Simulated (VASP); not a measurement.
Set up this calculation in VASP 6.6.1, as the native input.

| Property | Result |
| --- | --- |
| Task | single point |
| Functional | PBE |
| Potentials or basis | VASP PAW PBE potentials, release 64 (Fr_sv, Cl) |
| Cutoff | 500 eV |
| k mesh | 4 × 4 × 4 |
| Occupations | gaussian, width 0.05 eV |
| Spin | no spin polarisation |
| Dipole correction | no |
| Further INCAR settings | ALGO = Normal; EDIFF = 1e-06; NBANDS = 15 |

The structure of FrCl lies in POSCAR:

```
FrCl
1.0
    4.4910833903      0.0000000000      0.0000000000
    0.0000000000      4.4910833903      0.0000000000
    0.0000000000      0.0000000000      4.4910833903
Fr Cl
1 1
Direct
    0.0000000000      0.0000000000      0.0000000000
    0.5000000000      0.5000000000      0.5000000000
```

One way to write it, as run:

INCAR

```
SYSTEM = FrCl
ALGO     = Normal         ! electronic algorithm
EDIFF    = 1E-6           ! SCF threshold, eV
ENCUT    = 500            ! plane-wave cutoff, eV
GGA      = PE             ! functional
GGA_COMPAT= .FALSE.      
ISIF     = 2              ! what is computed and relaxed
ISMEAR   = 0              ! smearing method
LASPH    = .TRUE.         ! aspherical terms in the spheres
LCHARG   = .FALSE.        ! write CHGCAR
LREAL    = .FALSE.        ! projectors in reciprocal space
LWAVE    = .FALSE.        ! write WAVECAR
NBANDS   = 15             ! bands
NELM     = 120            ! most SCF steps
PREC     = Accurate       ! precision mode
SIGMA    = 0.05           ! smearing width, eV
```

KPOINTS

```
k-points
0
G
  4 4 4
  0 0 0
```

Potentials or basis: VASP PAW PBE potentials, release 64 (Fr_sv, Cl).

Run with:

```console
$ cat potpaw_PBE.64/Fr_sv/POTCAR potpaw_PBE.64/Cl/POTCAR > POTCAR
$ mpirun -np 1 vasp_std > vasp.out
```

It gave:

```json
{
 "Pressure": "-1.3 GPa",
 "Band gap on the k mesh": "3.91 eV"
}
```

Caveat: spin-orbit coupling is left out, which moves the levels of the heavy elements.

Run time: 22 s on 1 thread of Intel Xeon 8259CL (shared host), peak memory 0.21 GiB.
